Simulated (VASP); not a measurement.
# Ca: single point with PBE

Ca:

```
Ca
1.0
    -2.19247    2.19247    2.19247
     2.19247   -2.19247    2.19247
     2.19247    2.19247   -2.19247
Ca
1
Direct
  0.00000 0.00000 0.00000
```

This isn't the form of Ca at room conditions, which is fcc.

| Property | Result |
| --- | --- |
| Program | VASP 6.6.1 |
| Task | single point |
| Functional | PBE |
| Potentials or basis | VASP PAW PBE potentials, release 64 (Ca_sv) |
| Cutoff | 520 eV |
| k mesh | 12 × 12 × 12 |
| Occupations | fermi-dirac, width 0.0612256 eV |
| Spin | no spin polarisation |

```
Pressure               : 0.0 GPa
Band gap on the k mesh : zero (bands 5 and 6 overlap by 0.37 eV)
```

Levels at points of the mesh, in eV from the Fermi level:
| k point | band 2 | band 3 | band 4 | band 5 | band 6 | band 7 | band 8 | band 9 |
| --- | --- | --- | --- | --- | --- | --- | --- | --- |
| (0.00, 0.00, 0.00) | -22.98 | -22.98 | -22.98 | -4.08 | 2.29 | 2.29 | 2.29 | 3.35 |
| (0.50, 0.00, 0.00) | -23.12 | -23.03 | -22.98 | -0.91 | -0.03 | 1.33 | 3.25 | 3.62 |
| (0.50, 0.50, 0.50) | -23.08 | -23.08 | -23.08 | 0.04 | 0.04 | 3.92 | 3.92 | 3.92 |

Wall time 11 s on 1 thread of Intel(R) Xeon(R) 6975P-C (Granite Rapids), on a shared host, peak memory 0.17 GiB.
